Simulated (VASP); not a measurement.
The system is GaBiSe4.

```
Ga Bi Se
1.0
     6.11508    0.00000    0.00000
    -3.05754    5.29582    0.00000
     0.00000    0.00000    4.99665
Ga Bi Se
1 1 4
Cartesian
  0.0000 0.0000 0.0000
  3.0575 1.7653 0.0000
  0.0000 3.5305 0.0000
  1.4962 4.3944 2.4983
  -1.4962 4.3944 2.4983
  0.0000 1.8028 2.4983
```

The cell was generated, and may not be a known phase.

| Quantity | Value |
| --- | --- |
| Program | VASP 6.6.1 |
| Task | relaxation of cell and atoms |
| Functional | PBE |
| Potentials or basis | VASP PAW PBE potentials, release 64 (Ga_d, Bi_d, Se) |
| Cutoff | 500 eV |
| k mesh | 2 × 2 × 3 |
| Occupations | gaussian, width 0.15 eV |
| Spin | no spin polarisation |

At the start: pressure -6.5 GPa; volume 26.97 Å³/atom.

Problem. Where does the relaxation end?

Solution. Over 5 steps the energy falls by 127.9 meV/atom and the volume is 22.76 Å³/atom (-15.6 %); space group P-6m2 (No. 187, to 0.1 Å) before and after.

The path:
```tsv
step	energy change (eV)	largest force (eV/Å)	pressure (GPa)	volume (Å³)
1	0.0000	0.1330	-6.46	161.81
2	-0.7144	0.5357	-0.08	137.56
3	-0.7166	0.5597	0.43	136.44
4	-0.7607	0.2340	0.34	136.54
5	-0.7675	0.0323	0.39	136.59
```

Final structure:
```
CELL_PARAMETERS angstrom
5.63870 0.00000 0.00000
-2.81935 4.88325 0.00000
0.00000 0.00000 4.96038
ATOMIC_POSITIONS crystal
Ga 0.00000 0.00000 0.00000
Bi 0.66667 0.33333 0.00000
Se 0.33333 0.66667 0.00000
Se 0.66975 0.83488 0.50000
Se 0.16512 0.83488 0.50000
Se 0.16512 0.33025 0.50000
```

Caveat: the k points lie up to 0.64 Å⁻¹ apart in the final cell, too coarse for converged energies and pressures of a metal; the volume moved by over 15 % at a fixed basis, so the end points are rough; the relaxation stopped at a loose force limit of 0.08 eV/Å, so its end isn't a converged minimum.

Timing: the PBE cell relaxation behind this (6 atoms in its input) took 3.3 min (wall time) on one MPI rank of Intel Xeon 8481C. The command was `mpirun -np 1 vasp_std > vasp.out`. The host was shared with other jobs, which can slow a run.
